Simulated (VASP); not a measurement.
# La2SnO (P6/mmm) in VASP: further runs

La2SnO is run at these levels: PBE; tasks: single point, relaxation of cell and atoms.

All numbers are computed with VASP 6.6.1; they aren't measurements. Logs are shortened: lines on timing, memory, paths and dates and some standing lists are left out, and cuts for length are marked.

## 1. The cell of the first run

The structure is hexagonal, space group P6/mmm (No. 191). The conventional cell has a = 3.786 Å, b = 3.786 Å, c = 11.095 Å, α = 90.00°, β = 90.00°, γ = 120.00°. Within 2.8 Å of La (site symmetry 6mm) lie 1 O at 2.11 Å. Sn (site symmetry 6/mmm) has 2 La at 3.43 Å and 6 Sn at 3.79 Å within 4.5 Å. O (site symmetry 6/mmm) has 2 La at 2.11 Å within 2.8 Å.

The cell was generated, and may not be a known phase.

## 2. Single point, PBE

The input, INCAR:

```
ALGO     = Normal         # electronic algorithm
EDIFF    = 1E-6           # SCF threshold, eV
ENCUT    = 600            # plane-wave cutoff, eV
GGA      = PE             # functional
GGA_COMPAT= False        
ISIF     = 2              # what is computed and relaxed
ISMEAR   = 0              # smearing method
LASPH    = True           # aspherical terms in the spheres
LCHARG   = True           # write CHGCAR
LELF     = True           # ELF
LMAXMIX  = 6              # l up to which the mixer works
LREAL    = False          # projectors in reciprocal space
LVHAR    = True         
LWAVE    = False          # write WAVECAR
NBANDS   = 29             # bands
NELM     = 200            # most SCF steps
PREC     = Accurate       # precision mode
SIGMA    = 0.15           # smearing width, eV
```

The input, KPOINTS:

```
k-points
0
Gamma
  4 4 2
```

The input, POSCAR:

```
La2SnO
1.0
    3.7859398071      0.0000000000      0.0000000000
   -1.8929699036      3.2787200502      0.0000000000
    0.0000000000      0.0000000000     11.0947449243
La Sn O
2 1 1
Direct
    0.0000000000      0.0000000000      0.3095981125
    0.0000000000      0.0000000000      0.6904018875
    0.0000000000      0.0000000000      0.0000000000
    0.0000000000      0.0000000000      0.5000000000
```

Potentials or basis: VASP PAW PBE potentials, release 64 (La, Sn_d, O).

Run with:

```console
cat potpaw_PBE.64/La/POTCAR potpaw_PBE.64/Sn_d/POTCAR potpaw_PBE.64/O/POTCAR > POTCAR
mpirun -np 1 vasp_std > vasp.out
```

OUTCAR:

```text
EDIFF = 1E-6
   ENCUT = 600
   GGA = PE
   ISIF = 2
   ISMEAR = 0
   LASPH = True
   LREAL = False
   NELM = 200
   PREC = Accurate

 ion  position               nearest neighbor table
   1  0.000  0.000  0.310-   4 2.11   3 3.43
   2  0.000  0.000  0.690-   4 2.11   3 3.43
   3  0.000  0.000  0.000-   1 3.43   2 3.43
   4  0.000  0.000  0.500-   1 2.11   2 2.11

  LATTYP: Found a hexagonal cell.
 ALAT       =     3.7859398071
 C/A-ratio  =     2.9305127629

  Lattice vectors:

 A1 = (   3.7859398071,   0.0000000000,   0.0000000000)
 A2 = (  -1.8929699036,   3.2787200502,   0.0000000000)
 A3 = (   0.0000000000,   0.0000000000,  11.0947449243)

Analysis of symmetry for initial positions (statically):
=====================================================================
 Subroutine PRICEL returns:
 Original cell was already a primitive cell.

 Routine SETGRP: Setting up the symmetry group for a
 hexagonal supercell.

 Subroutine GETGRP returns: Found 24 space group operations
 (whereof 24 operations were pure point group operations)
 out of a pool of 24 trial point group operations.

The static configuration has the point symmetry D_6h.

Analysis of symmetry for dynamics (positions and initial velocities):
=====================================================================
 Subroutine PRICEL returns:
 Original cell was already a primitive cell.

 Routine SETGRP: Setting up the symmetry group for a
 hexagonal supercell.

 Subroutine GETGRP returns: Found 24 space group operations
 (whereof 24 operations were pure point group operations)
 out of a pool of 24 trial point group operations.

The dynamic configuration has the point symmetry D_6h.

 Subroutine INISYM returns: Found 24 space group operations
 (whereof 24 operations are pure point group operations),
 and found     1 'primitive' translations

----------------------------------------------------------------------------------------

                                     Primitive cell

  volume of cell :     137.7195

  direct lattice vectors                    reciprocal lattice vectors
[... 66 lines left out ...]
   ISTART =      0    job   : 0-new  1-cont  2-samecut
   ICHARG =      2    charge: 1-file 2-atom 10-const
   ISPIN  =      1    spin polarized calculation?
   LNONCOLLINEAR =      F non collinear calculations
   LSORBIT =      F    spin-orbit coupling
   LASPH  =      T    aspherical Exc in radial PAW
   ENCUT  =  600.0 eV  44.10 Ry    6.64 a.u.   7.56  7.56 22.16*2*pi/ulx,y,z
   NELM   =    200;   NELMIN=  2; NELMDL= -5     # of ELM steps
   EDIFF  = 0.1E-05   stopping-criterion for ELM
   LREAL  =      F    real-space projection
   EDIFFG = 0.1E-04   stopping-criterion for IOM
   NSW    =      0    number of steps for IOM
   IBRION =     -1    ionic relax: 0-MD 1-quasi-New 2-CG
   NFREE  =      0    steps in history (QN), initial steepest desc. (CG)
   ISIF   =      2    stress and relaxation
   ISYM   =      2    0-nonsym 1-usesym 2-fastsym
   POTIM  = 0.5000    time-step for ionic-motion
   TEBEG  =    0.0;   TEEND  =   0.0 temperature during run
   PSTRESS=    0.0 pullay stress
   NELECT =      42.0000    total number of electrons
   NUPDOWN=      -1.0000    fix difference up-down
   EMIN   =  10.00;   EMAX   =-10.00  energy-range for DOS
   EFERMI =   0.00;   METHOD = LEGACY
   ISMEAR =     0;   SIGMA  =   0.15  broadening in eV -4-tet -1-fermi 0-gaus
   EFERMI_NEDOS =   21; number of points for ismear=-14 and -15
   IALGO  =     38    algorithm
   IMIX   =      4    mixing-type and parameters
     AMIX     =   0.40;   BMIX     =  1.00
     AMIX_MAG =   1.60;   BMIX_MAG =  1.00
  volume/ion in A,a.u.               =      34.43       232.34
  Fermi-wavevector in a.u.,A,eV,Ry     =   1.101944  2.082372 16.521286  1.214280
  Thomas-Fermi vector in A             =   2.238379
   LORBIT       =      0    0 simple, 1 ext, 2 COOP (PROOUT), +10 PAW based schemes
   GGA     = PE    functional components
   LHFCALC =     F    Hartree Fock is set to
   AEXX    =    0.0000 exact exchange contribution
   IVDW    =     0    specifies the selected vdW correction
   LEPSILON=     F    determine dielectric tensor
   LRPA    =     F    only Hartree local field effects (RPA)
 non-spin polarized calculation
 Gauss-broadening in eV      SIGMA  =   0.15
  energy-cutoff  :      600.00
  volume of cell :      137.72
 maximum number of plane-waves:      4612
   NGX = 15   NGY = 15   NGZ = 45

 number of electron      41.9999991 magnetization

 Free energy of the ion-electron system (eV)
  ---------------------------------------------------
  ext. energy  EPLUGINS =         0.00000000
  ---------------------------------------------------
  free energy    TOTEN  =       -22.03493745 eV

  energy without entropy =      -21.99052670  energy(sigma->0) =      -22.01273207

 E-fermi :   5.3983     XC(G=0):  -8.6978

 val. band max:        5.2738673723   @ k =   0.2500   0.0000   0.0000
 cond. band min:       5.4426471416   @ k =   0.5000   0.0000   0.5000
 fundamental gap:      0.1687797694
 Fermi energy:         5.3982797260

 k-point     1 :       0.0000    0.0000    0.0000
  band No.  band energies     occupation
      1     -27.5919      2.00000
      2     -27.5540      2.00000
      3     -15.9684      2.00000
      4     -15.9684      2.00000
      5     -15.8797      2.00000
      6     -15.8540      2.00000
[... 245 lines left out ...]
     28       6.9943      0.00000
     29       7.2511      0.00000

------------------------ aborting loop because EDIFF is reached ----------------------------------------

  FORCE on cell =-STRESS in cart. coord.  units (eV):
  Direction    XX          YY          ZZ          XY          YZ          ZX
  --------------------------------------------------------------------------------------
  -------------------------------------------------------------------------------------
  Total       -0.1865194     -0.1865194     -0.4505434      0.0000000      0.0000000      0.0000000
  in kB       -2.1698970     -2.1698970     -5.2414545      0.0000000      0.0000000      0.0000000
  external PRESSURE =      -3.1937495 kB  Pullay stress =       0.0000000 kB

 VOLUME and BASIS-vectors are now :
 -----------------------------------------------------------------------------
  energy-cutoff  :      600.00
  volume of cell :      137.72
      direct lattice vectors                 reciprocal lattice vectors
     3.785939807  0.000000000  0.000000000     0.264135208  0.152498534  0.000000000
    -1.892969904  3.278720050  0.000000000     0.000000000  0.304997067  0.000000000
     0.000000000  0.000000000 11.094744924     0.000000000  0.000000000  0.090132762

 POSITION                                       TOTAL-FORCE (eV/Angst)
 -----------------------------------------------------------------------------------
      0.00000      0.00000      3.43491         0.000000     -0.000000     -0.023261
      0.00000      0.00000      7.65983         0.000000      0.000000      0.023261
      0.00000      0.00000      0.00000        -0.000000      0.000000      0.000000
      0.00000      0.00000      5.54737        -0.000000      0.000000      0.000000
 -----------------------------------------------------------------------------------
    total drift:                                0.000000      0.000000      0.000000

  FREE ENERGIE OF THE ION-ELECTRON SYSTEM (eV)
  ---------------------------------------------------
  free  energy   TOTEN  =       -22.0349374473 eV

  energy  without entropy=      -21.9905266989  energy(sigma->0) =      -22.01273207
```

OSZICAR:

```text
N       E                     dE             d eps       ncg     rms          rms(c)
DAV:   1     0.520055583881E+03    0.52006E+03   -0.18345E+04   464   0.222E+03
DAV:   2     0.104824328042E+03   -0.41523E+03   -0.40030E+03   584   0.401E+02
DAV:   3    -0.840770742027E+01   -0.11323E+03   -0.11150E+03   704   0.213E+02
DAV:   4    -0.233082787556E+02   -0.14901E+02   -0.14643E+02   788   0.772E+01
DAV:   5    -0.251095187347E+02   -0.18012E+01   -0.17788E+01   851   0.261E+01    0.113E+01
DAV:   6    -0.220261324355E+02    0.30834E+01   -0.30069E+01   768   0.253E+01    0.566E+00
DAV:   7    -0.220368840535E+02   -0.10752E-01   -0.37014E+00   792   0.130E+01    0.303E+00
DAV:   8    -0.220465234666E+02   -0.96394E-02   -0.67323E-01   824   0.518E+00    0.118E+00
DAV:   9    -0.220328115154E+02    0.13712E-01   -0.15341E-01   872   0.229E+00    0.392E-01
DAV:  10    -0.220341406309E+02   -0.13291E-02   -0.22662E-02   848   0.864E-01    0.176E-01
DAV:  11    -0.220347304979E+02   -0.58987E-03   -0.40150E-03   848   0.414E-01    0.114E-01
DAV:  12    -0.220349462947E+02   -0.21580E-03   -0.26570E-03   800   0.294E-01    0.372E-02
DAV:  13    -0.220349310199E+02    0.15275E-04   -0.24046E-04   784   0.128E-01    0.145E-02
DAV:  14    -0.220349366194E+02   -0.55994E-05   -0.58227E-05   880   0.474E-02    0.511E-03
DAV:  15    -0.220349374473E+02   -0.82797E-06   -0.64918E-06   736   0.183E-02
   1 F= -.22034937E+02 E0= -.22012732E+02  d E =-.444107E-01
```

stdout:

```text
POSCAR found type information on POSCAR LaSnO
 POSCAR found :  3 types and       4 ions
 scaLAPACK will be used
 LDA part: xc-table for (Slater+PW92), standard interpolation
 POSCAR, INCAR and KPOINTS ok, starting setup
 FFT: planning ... GRIDC
 FFT: planning ... GRID_SOFT
 FFT: planning ... GRID
 WAVECAR not read
 entering main loop
```

Run time: 95 s. Hardware: 1 thread of Intel Xeon 8481C, shared host; peak memory 0.29 GiB.

What came out:

* Free energy: -22.0349 eV
* Pressure: -0.3 GPa
* Largest force: 0.023 eV/Å
* Band gap on the k mesh: 0.17 eV (least direct gap 0.30 eV)

Forces on the atoms (eV/Å):
```
La   0.000  0.000 -0.023
La   0.000  0.000  0.023
Sn   0.000  0.000  0.000
O    0.000  0.000  0.000
```

Stress tensor (GPa, compression positive):
```
-0.22  0.00  0.00
 0.00 -0.22  0.00
 0.00  0.00 -0.52
```

Caveat: the k points lie up to 0.48 Å⁻¹ apart; spin-orbit coupling is left out, which moves the levels of the heavy elements. A k mesh can miss the band edges.

## 3. Relaxation of cell and atoms, PBE

This run uses another cell than the first one, of 24.15 Å³/atom.

The input, INCAR:

```
SYSTEM = La2SnO
PREC = Accurate
ENCUT = 600
EDIFF = 1E-7
ISMEAR = 0
SIGMA = 0.15
LREAL = .False.
LASPH = .True.
NELM = 200
ALGO = Normal
ISIF = 3
LWAVE = .False.
LCHARG = .False.
GGA = PE
IBRION = 2
NSW = 36
EDIFFG = -0.08
GGA_COMPAT = .False.
NELMIN = 4
LMAXMIX = 6
```

The input, KPOINTS:

```
Automatic mesh
0
Gamma
  3 3 4
  0 0 0
```

The input, POSCAR:

```
La2SnO
1.0
    5.9177444000      0.0000000000      0.0000000000
   -2.9588722000      5.1249169900      0.0000000000
    0.0000000000      0.0000000000      3.1853742000
La Sn O
2 1 1
Direct
    0.6666666700      0.3333333300      0.5000000000
    0.3333333300      0.6666666700      0.5000000000
    0.0000000000      0.0000000000      0.0000000000
    0.0000000000      0.0000000000      0.5000000000
```

Potentials or basis: VASP PAW PBE potentials, release 64 (La, Sn_d, O).

Run with:

```console
cat potpaw_PBE.64/La/POTCAR potpaw_PBE.64/Sn_d/POTCAR potpaw_PBE.64/O/POTCAR > POTCAR
mpirun -np 1 vasp_std > vasp.out
```

Wall time 14 min (1 thread of Intel Xeon (Emerald Rapids), shared host); peak memory 0.28 GiB.

The run converged. Its results:

| Quantity | Value |
| --- | --- |
| Free energy | -20.5614 eV |
| Relaxed volume | 25.71 Å³/atom |
| Relaxed cell | a = 5.251 Å, b = 5.251 Å, c = 4.307 Å, α = 90.00°, β = 90.00°, γ = 120.00° |
| Space group after relaxing (to 0.1 Å) | P6/mmm (No. 191) |
| Energy gained by relaxing | 1971.3 meV/atom |
| Ionic steps | 11 |
| Pressure after relaxing | -0.3 GPa |
| Band gap on the k mesh | zero (bands 21 and 22 overlap by 1.35 eV) |

Stress tensor (GPa, compression positive):
```
-0.22  0.00  0.00
 0.00 -0.22  0.00
 0.00  0.00 -0.47
```

The path:
```
step  energy change (eV)  largest force (eV/Å)  pressure (GPa)  volume (Å³)
   1              0.0000                0.0000           37.71        96.61
   2             -2.6575                0.0000          -12.68       177.85
   3             -6.9187                0.0000           -6.81       131.90
   4             -6.9790                0.0000           -6.00       129.65
   5             -7.0091                0.0000           -4.66       126.54
   6             -7.0086                0.0000           -4.93       127.14
   7             -7.6342                0.0000           -3.59       113.53
   8             -7.8710                0.0000           -0.48       104.10
   9             -7.8807                0.0000            0.87       101.32
  10             -7.8813                0.0000            0.61       101.82
  11             -7.8852                0.0000           -0.30       102.84
```

Final structure:
```yaml
crystal:
  lattice:
    - [5.25113, 0.00000, 0.00000]
    - [-2.62556, 4.54761, 0.00000]
    - [0.00000, 0.00000, 4.30670]
  atoms:
    - { symbol: La, position: [0.66667, 0.33333, 0.50000] }
    - { symbol: La, position: [0.33333, 0.66667, 0.50000] }
    - { symbol: Sn, position: [0.00000, 0.00000, 0.00000] }
    - { symbol: O, position: [0.00000, 0.00000, 0.50000] }
```

Levels at points of the mesh, in eV from the Fermi level:
| k point | band 18 | band 19 | band 20 | band 21 | band 22 | band 23 | band 24 | band 25 |
| --- | --- | --- | --- | --- | --- | --- | --- | --- |
| (0.00, 0.00, 0.00) | -5.00 | -0.32 | 0.35 | 0.35 | 0.85 | 0.85 | 0.89 | 1.11 |
| (0.00, 0.00, 0.50) | -1.20 | -1.11 | -1.11 | -1.00 | -1.00 | -0.14 | 1.12 | 1.18 |

Caveat: the k points lie up to 0.46 Å⁻¹ apart in the final cell, too coarse for converged energies and pressures of a metal; a cell axis changed by over 15 % at a fixed basis, so the end point is rough; spin-orbit coupling is left out, which moves the levels of the heavy elements.

The gap in the log of VASP goes by the Fermi energy; the results here count the filled bands.